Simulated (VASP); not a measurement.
# VN2 (I4/mcm) in VASP: further runs

Runs on VN2. Level: PBE. Tasks: single point.

Program: VASP 6.6.1. These are calculated values, not measurements. Logs are shortened: lines on timing, memory, paths and dates and some standing lists are left out, and cuts for length are marked.

### Step 1. The cell of the first run

The structure is tetragonal, space group I4/mcm (No. 140). The conventional cell has a = 4.307 Å, b = 4.307 Å, c = 4.844 Å, α = 90.00°, β = 90.00°, γ = 90.00°. V (site symmetry 422) has 8 N at 2.12 Å and 2 V at 2.42 Å within 2.8 Å. N (site symmetry m2m) has 1 N at 1.38 Å within 1.8 Å.

### Step 2. Single point, PBE (strain +0.000 along x and y, -0.025 along z)

File INCAR:

```
SYSTEM = VN2
  PREC = Accurate
  ENCUT = 520
  EDIFF = 1E-7
  ISMEAR = 0
  SIGMA = 0.15
  LREAL = .False.
  LASPH = .True.
  NELM = 60
  ALGO = Normal
  ISIF = 2
  LWAVE = .False.
  LCHARG = .True.
  GGA = PE
  LELF = .True.
  LVHAR = .True.
  NBANDS = 32
```

File KPOINTS:

```
Automatic mesh
0
Gamma
  16 16 16
  0 0 0
```

File POSCAR:

```
VN2
1.0
   -2.1533489894      2.1533489894      2.4221350486
    2.1533489894     -2.1533489894      2.4221350486
    2.1533489894      2.1533489894     -2.4221350486
V N
2 4
Direct
    0.2500000000      0.2500000000      0.0000000000
    0.7500000000      0.7500000000      0.0000000000
    0.1135731475      0.6135731475      0.7271462950
    0.6135731475      0.8864268525      0.5000000000
    0.8864268525      0.3864268525      0.2728537050
    0.3864268525      0.1135731475      0.5000000000
```

Potentials or basis: VASP PAW PBE potentials, release 64 (V_sv, N).

Command:

```bash
$ cat potpaw_PBE.64/V_sv/POTCAR potpaw_PBE.64/N/POTCAR > POTCAR
$ mpirun -np 1 vasp_std > vasp.out
```

OUTCAR:

```text
SYSTEM = VN2
   PREC = Accurate
   ENCUT = 520
   EDIFF = 1E-7
   ISMEAR = 0
   LREAL = .False.
   LASPH = .True.
   NELM = 60
   ISIF = 2
   GGA = PE

 ion  position               nearest neighbor table
   1  0.250  0.250  0.000-   5 2.12   4 2.12   3 2.12   5 2.12   6 2.12   6 2.12   3 2.12   4 2.12
                             2 2.42   2 2.42
   2  0.750  0.750  0.000-   6 2.12   5 2.12   3 2.12   4 2.12   5 2.12   4 2.12   6 2.12   3 2.12
                             1 2.42   1 2.42
   3  0.114  0.614  0.727-   5 1.38   1 2.12   1 2.12   2 2.12   2 2.12
   4  0.614  0.886  0.500-   6 1.38   2 2.12   1 2.12   2 2.12   1 2.12
   5  0.886  0.386  0.273-   3 1.38   2 2.12   1 2.12   2 2.12   1 2.12
   6  0.386  0.114  0.500-   4 1.38   1 2.12   2 2.12   1 2.12   2 2.12

  LATTYP: Found a body centered tetragonal cell.
 ALAT       =     4.3066979788
 C/A-ratio  =     1.1248223398

  Lattice vectors:

 A1 = (  -2.1533489894,   2.1533489894,   2.4221350486)
 A2 = (   2.1533489894,  -2.1533489894,   2.4221350486)
 A3 = (   2.1533489894,   2.1533489894,  -2.4221350486)

Analysis of symmetry for initial positions (statically):
=====================================================================
 Subroutine PRICEL returns:
 Original cell was already a primitive cell.

 Routine SETGRP: Setting up the symmetry group for a
 body centered tetragonal supercell.

 Subroutine GETGRP returns: Found 16 space group operations
 (whereof  8 operations were pure point group operations)
 out of a pool of 16 trial point group operations.

The static configuration has the point symmetry C_4h.
 The point group associated with its full space group is D_4h.

Analysis of symmetry for dynamics (positions and initial velocities):
=====================================================================
 Subroutine PRICEL returns:
 Original cell was already a primitive cell.

 Routine SETGRP: Setting up the symmetry group for a
 body centered tetragonal supercell.

 Subroutine GETGRP returns: Found 16 space group operations
 (whereof  8 operations were pure point group operations)
 out of a pool of 16 trial point group operations.

The dynamic configuration has the point symmetry C_4h.
 The point group associated with its full space group is D_4h.

 Subroutine INISYM returns: Found 16 space group operations
 (whereof  8 operations are pure point group operations),
 and found     1 'primitive' translations

----------------------------------------------------------------------------------------

                                     Primitive cell

  volume of cell :      44.9249

  direct lattice vectors                    reciprocal lattice vectors
    -2.153348989  2.153348989  2.422135049     0.000000000  0.232196454  0.206429448
     2.153348989 -2.153348989  2.422135049     0.232196454  0.000000000  0.206429448
     2.153348989  2.153348989 -2.422135049     0.232196454  0.232196454  0.000000000

  length of vectors
     3.891087500  3.891087500  3.891087500     0.310690055  0.310690055  0.328375375

  position of ions in fractional coordinates (direct lattice)
     0.250000000  0.250000000  0.000000000
     0.750000000  0.750000000  0.000000000
     0.113573147  0.613573147  0.727146295
     0.613573147  0.886426853  0.500000000
     0.886426853  0.386426853  0.272853705
     0.386426853  0.113573147  0.500000000

  ion indices of the primitive-cell ions
   primitive index   ion index
                 1           1
                 2           2
                 3           3
                 4           4
                 5           5
                 6           6

----------------------------------------------------------------------------------------

 KPOINTS: Automatic mesh

Automatic generation of k-mesh.
 Grid dimensions read from file:
 generate k-points for:   16   16   16

 Generating k-lattice:

  Cartesian coordinates                     Fractional coordinates (reciprocal lattice)
     0.000000000  0.014512278  0.012901840     0.062500000  0.000000000  0.000000000
     0.014512278  0.000000000  0.012901840     0.000000000  0.062500000  0.000000000
     0.014512278  0.014512278  0.000000000     0.000000000  0.000000000  0.062500000

  Length of vectors
     0.019418128  0.019418128  0.020523461

  Shift w.r.t. Gamma in fractional coordinates (k-lattice)
     0.000000000  0.000000000  0.000000000

 Subroutine IBZKPT returns following result:
 ===========================================

 Found    349 irreducible k-points:

 Following reciprocal coordinates:
            Coordinates               Weight
  0.000000  0.000000  0.000000      1.000000
  0.062500  0.000000 -0.000000      8.000000
  0.125000  0.000000 -0.000000      8.000000
  0.187500  0.000000  0.000000      8.000000
  0.250000  0.000000 -0.000000      8.000000
  0.312500  0.000000 -0.000000      8.000000
[... 16 lines left out ...]
 -0.125000  0.062500  0.000000     16.000000
 -0.062500  0.062500  0.000000      4.000000
 [... further k-points ...]
   k-points           NKPTS =    349   k-points in BZ     NKDIM =    349   number of bands    NBANDS=     32
   number of dos      NEDOS =    301   number of ions     NIONS =      6
   total plane-waves  NPLWV =  27000
   dimension x,y,z NGX =    30 NGY =   30 NGZ =   30
   dimension x,y,z NGXF=    60 NGYF=   60 NGZF=   60
   ions per type =               2   4
   NGX,Y,Z   is equivalent  to a cutoff of  12.82, 12.82, 12.82 a.u.
   NGXF,Y,Z  is equivalent  to a cutoff of  25.63, 25.63, 25.63 a.u.
 SYSTEM =  VN2
   PREC   = accura    normal or accurate (medium, high low for compatibility)
   ISTART =      0    job   : 0-new  1-cont  2-samecut
   ICHARG =      2    charge: 1-file 2-atom 10-const
   ISPIN  =      1    spin polarized calculation?
   LNONCOLLINEAR =      F non collinear calculations
   LSORBIT =      F    spin-orbit coupling
   LASPH  =      T    aspherical Exc in radial PAW
   ENCUT  =  520.0 eV  38.22 Ry    6.18 a.u.   7.23  7.23  7.23*2*pi/ulx,y,z
   NELM   =     60;   NELMIN=  2; NELMDL= -5     # of ELM steps
   EDIFF  = 0.1E-06   stopping-criterion for ELM
   LREAL  =      F    real-space projection
   EDIFFG = 0.1E-05   stopping-criterion for IOM
   NSW    =      0    number of steps for IOM
   IBRION =     -1    ionic relax: 0-MD 1-quasi-New 2-CG
   NFREE  =      0    steps in history (QN), initial steepest desc. (CG)
   ISIF   =      2    stress and relaxation
   ISYM   =      2    0-nonsym 1-usesym 2-fastsym
   POTIM  = 0.5000    time-step for ionic-motion
   TEBEG  =    0.0;   TEEND  =   0.0 temperature during run
   PSTRESS=    0.0 pullay stress
   NELECT =      46.0000    total number of electrons
   NUPDOWN=      -1.0000    fix difference up-down
   EMIN   =  10.00;   EMAX   =-10.00  energy-range for DOS
   EFERMI =   0.00;   METHOD = LEGACY
   ISMEAR =     0;   SIGMA  =   0.15  broadening in eV -4-tet -1-fermi 0-gaus
   EFERMI_NEDOS =   21; number of points for ismear=-14 and -15
   IALGO  =     38    algorithm
   IMIX   =      4    mixing-type and parameters
     AMIX     =   0.40;   BMIX     =  1.00
     AMIX_MAG =   1.60;   BMIX_MAG =  1.00
  volume/ion in A,a.u.               =       7.49        50.53
  Fermi-wavevector in a.u.,A,eV,Ry     =   1.650055  3.118152 37.044324  2.722681
  Thomas-Fermi vector in A             =   2.739070
   LORBIT       =      0    0 simple, 1 ext, 2 COOP (PROOUT), +10 PAW based schemes
   GGA     = PE    functional components
   LHFCALC =     F    Hartree Fock is set to
   AEXX    =    0.0000 exact exchange contribution
   IVDW    =     0    specifies the selected vdW correction
   LEPSILON=     F    determine dielectric tensor
   LRPA    =     F    only Hartree local field effects (RPA)
 non-spin polarized calculation
 Gauss-broadening in eV      SIGMA  =   0.15
  energy-cutoff  :      520.00
  volume of cell :       44.92
 maximum number of plane-waves:      1230
 NGX is ok and might be reduce to    30
   NGX = 15   NGY = 15   NGZ = 15

 number of electron      45.9999995 magnetization

 Free energy of the ion-electron system (eV)
  ---------------------------------------------------
  ext. energy  EPLUGINS =         0.00000000
  ---------------------------------------------------
  free energy    TOTEN  =       -53.29554282 eV

  energy without entropy =      -53.27353096  energy(sigma->0) =      -53.28453689

 E-fermi :  11.8116     XC(G=0): -13.8139

 val. band max:       11.8103571295   @ k =   0.4375   0.0625  -0.0000
 cond. band min:      11.8121442171   @ k =  -0.0625   0.5000   0.0625
 fundamental gap:      0.0017870877
 Fermi energy:        11.8115788771

 k-point     1 :       0.0000    0.0000    0.0000
  band No.  band energies     occupation
      1     -53.7887      2.00000
      2     -53.5814      2.00000
      3     -27.9745      2.00000
      4     -27.6398      2.00000
      5     -27.6398      2.00000
      6     -27.6155      2.00000
[... 24 lines left out ...]
     31      14.1064      0.00000
     32      16.4953      0.00000

 k-point     2 :       0.0625    0.0000   -0.0000
  band No.  band energies     occupation
      1     -53.7867      2.00000
      2     -53.5834      2.00000
      3     -27.9649      2.00000
      4     -27.6403      2.00000
      5     -27.6400      2.00000
      6     -27.6163      2.00000
[... 24 lines left out ...]
     31      14.1748      0.00000
     32      16.4312      0.00000

 k-point     3 :       0.1250    0.0000   -0.0000
  band No.  band energies     occupation
      1     -53.7808      2.00000
      2     -53.5892      2.00000
      3     -27.9367      2.00000
      4     -27.6417      2.00000
      5     -27.6403      2.00000
      6     -27.6185      2.00000
[... 24 lines left out ...]
     31      14.4015      0.00000
     32      16.2450      0.00000

 k-point     4 :       0.1875    0.0000    0.0000
  band No.  band energies     occupation
      1     -53.7711      2.00000
      2     -53.5987      2.00000
      3     -27.8905      2.00000
      4     -27.6437      2.00000
      5     -27.6407      2.00000
      6     -27.6219      2.00000
[... 654 lines left out ...]
     31      14.5977      0.00000
     32      16.0056      0.00000

 k-point    23 :      -0.1250    0.0625    0.0000
  band No.  band energies     occupation
      1     -53.7856      2.00000
      2     -53.5843      2.00000
      3     -27.9676      2.00000
      4     -27.6551      2.00000
      5     -27.6387      2.00000
      6     -27.6178      2.00000
[... 24 lines left out ...]
     31      14.3646      0.00000
     32      16.2585      0.00000

 k-point    24 :      -0.0625    0.0625    0.0000
  band No.  band energies     occupation
      1     -53.7881      2.00000
      2     -53.5819      2.00000
      3     -27.9758      2.00000
      4     -27.6475      2.00000
      5     -27.6391      2.00000
      6     -27.6163      2.00000
[... 24 lines left out ...]
     31      14.1938      0.00000
     32      16.4051      0.00000

 [... further k-points ...]
[... 5 lines left out ...]
  --------------------------------------------------------------------------------------
  -------------------------------------------------------------------------------------
  Total        1.2298455      1.2298455      4.9110741      0.0000000     -0.0000000      0.0000000
  in kB       43.8605387     43.8605387    175.1458610      0.0000000     -0.0000000      0.0000000
  external PRESSURE =      87.6223128 kB  Pullay stress =       0.0000000 kB

 VOLUME and BASIS-vectors are now :
 -----------------------------------------------------------------------------
  energy-cutoff  :      520.00
  volume of cell :       44.92
      direct lattice vectors                 reciprocal lattice vectors
    -2.153348989  2.153348989  2.422135049     0.000000000  0.232196454  0.206429448
     2.153348989 -2.153348989  2.422135049     0.232196454  0.000000000  0.206429448
     2.153348989  2.153348989 -2.422135049     0.232196454  0.232196454  0.000000000

 POSITION                                       TOTAL-FORCE (eV/Angst)
 -----------------------------------------------------------------------------------
      0.00000      0.00000      1.21107         0.000000     -0.000000      0.000000
      0.00000      0.00000      3.63320         0.000000      0.000000      0.000000
      2.64247      0.48913      0.00000         0.104913      0.104913     -0.000000
      1.66422      0.48913      2.42214        -0.104913      0.104913      0.000000
     -0.48913      1.66422      2.42214        -0.104913     -0.104913      0.000000
      0.48913      1.66422      0.00000         0.104913     -0.104913      0.000000
 -----------------------------------------------------------------------------------
    total drift:                                0.000000     -0.000000      0.000000

  FREE ENERGIE OF THE ION-ELECTRON SYSTEM (eV)
  ---------------------------------------------------
  free  energy   TOTEN  =       -53.2955428169 eV

  energy  without entropy=      -53.2735309619  energy(sigma->0) =      -53.28453689
```

It took 9.3 min on 1 thread of AMD EPYC 7R13 (Zen 3), shared host; peak memory 0.44 GiB.

What came out:

```
Free energy            : -53.2955 eV
Pressure               : 8.8 GPa
Largest force          : 0.148 eV/Å
Band gap on the k mesh : zero (bands 23 and 24 overlap by 0.45 eV)
```

Forces on the atoms (eV/Å):
```
V    0.000  0.000  0.000
V    0.000  0.000  0.000
N    0.105  0.105  0.000
N   -0.105  0.105  0.000
N   -0.105 -0.105  0.000
N    0.105 -0.105  0.000
```

Caveat: the cell differs from its parent crystal (strain +0.000 along x and y, -0.025 along z); the stress differs along the axes, from 4 to 18 GPa; the run has no spin polarisation.

[end of part 1 of 2]
